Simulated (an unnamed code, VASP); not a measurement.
This is a calculation of CoO for the unnamed code.

The input input.yaml:

```yaml
crystal:
  lattice:
    - [0.0, 2.0879894168, 2.0879894168]
    - [2.0879894168, 0.0, 2.0879894168]
    - [2.0879894168, 2.0879894168, 0.0]
  atoms:
    - { symbol: Co, position: [0.0, 0.0, 0.0], spin: 2.0 }
    - { symbol: O, position: [0.5, 0.5, 0.5] }
hamiltonian:
  xc: pbe
  pseudopotentials: { kind: paw }
magnetization:
  spin_polarized: true
kpoints:
  mp_grid: { grid: [11, 11, 11] }
scf:
  occupations: { method: fermi_dirac, width: 0.05 }
output:
  forces: true
  stress: true
  eigenvalues: true
```

Potentials or basis: unnamed-code PAW.

The run is started by

```console
$ dft run input.yaml --threads 1 --pin off --max-ram 3584MiB --backend cpu --events-out ev --progress --plain --runs-dir out
```

Question: Translate it to VASP 6.6.1. Potentials there: VASP PAW PBE potentials, release 64 (Co_sv, O_h).

Answer: As run (the cutoff follows the program's own potentials):

File INCAR:

```
ALGO = Normal
EDIFF = 1E-6
ENCUT = 1340
GGA = PE
GGA_COMPAT = False
ISIF = 2
ISMEAR = -1
ISPIN = 2
LASPH = True
LCHARG = False
LMAXMIX = 4
LORBIT = 11
LREAL = False
LWAVE = False
MAGMOM = 2 0
NBANDS = 22
NELM = 200
PREC = Accurate
SIGMA = 0.05
```

Contents of KPOINTS:

```
k-points
0
Gamma
  11 11 11
```

POSCAR

```
CoO
1.0
    0.0000000000      2.0879894168      2.0879894168
    2.0879894168      0.0000000000      2.0879894168
    2.0879894168      2.0879894168      0.0000000000
Co O
1 1
Direct
    0.0000000000      0.0000000000      0.0000000000
    0.5000000000      0.5000000000      0.5000000000
```

Potentials or basis: VASP PAW PBE potentials, release 64 (Co_sv, O_h).

Launch:

```bash
$ cat potpaw_PBE.64/Co_sv/POTCAR potpaw_PBE.64/O_h/POTCAR > POTCAR
$ mpirun -np 1 vasp_std > vasp.out
```

Both were run:

|  | VASP | unnamed code | unnamed code less VASP |
| --- | --- | --- | --- |
| gap on the k mesh at the Fermi level (eV) | none | none | - |
| pressure (GPa) | 8.7 | 9.4 | +0.71 |
| net moment per atom (μB) | 1.38 | 1.39 | +0.005 |
| size of the moment on the site where the two differ most (μB) | 0.21 | 0.28 | +0.077 |

Site moments also hang on the region over which each program counts them. A gap of «none» marks a metal or a gap that the smearing closes.

Run times:

- unnamed code: 3.6 s of wall time on 1 thread of an Intel Xeon at 2.3 GHz, started by `dft run input.yaml --threads 1 --pin off --max-ram 3584MiB --backend cpu --events-out ev --progress --plain --runs-dir out`.

Each time is that of a single run on a host shared with other jobs, which can slow it. A time includes anything else that the run computed. The unnamed code was a development build. These times show the scale of the cost.
